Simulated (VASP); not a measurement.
**Sn: single point with r2SCAN**

Crystal: Sn.

```
CELL_PARAMETERS angstrom
0.00000 3.27017 3.27017
3.27017 0.00000 3.27017
3.27017 3.27017 0.00000
ATOMIC_POSITIONS crystal
Sn 0.00000 0.00000 0.00000
Sn 0.25000 0.25000 0.25000
```

This isn't the form of Sn at room conditions, which is tetragonal (white tin).

* Program: VASP 6.6.1
* Task: single point
* Functional: r2SCAN
* Potentials or basis: VASP PAW PBE potentials, release 64 (Sn_d)
* Cutoff: 520 eV
* k mesh: 12 × 12 × 12
* Occupations: gaussian, width 0.1 eV
* Spin: no spin polarisation
* Dipole correction: no
* Further INCAR settings: ALGO = Normal; EDIFF = 1e-06; NBANDS = 21

```
Pressure               : 0.5 GPa
Band gap on the k mesh : zero (filled and empty bands touch)
```

Levels at points of the mesh, in eV from the Fermi level:
```
           k point  band 10  band 11  band 12  band 13  band 14  band 15  band 16  band 17  band 18  band 19
(0.00, 0.00, 0.00)   -21.98   -10.98    -0.54    -0.01    -0.01    -0.01     2.21     2.21     2.21     5.37
(0.50, 0.00, 0.00)   -21.94    -9.31    -6.51    -1.24    -1.24     0.08     3.35     3.35     5.95     8.81
(0.50, 0.50, 0.00)   -21.92    -7.79    -7.79    -2.61    -2.61     0.93     0.93     8.00     8.00     9.66
```

Run time: 4.2 min on 1 thread of Intel(R) Xeon(R) Processor (Emerald Rapids), with other jobs on the host, peak memory 0.26 GiB.

Caveat: the PAW data sets were made with another functional, which shifts forces and pressure a little; spin-orbit coupling is left out, which moves the levels of the heavy elements.
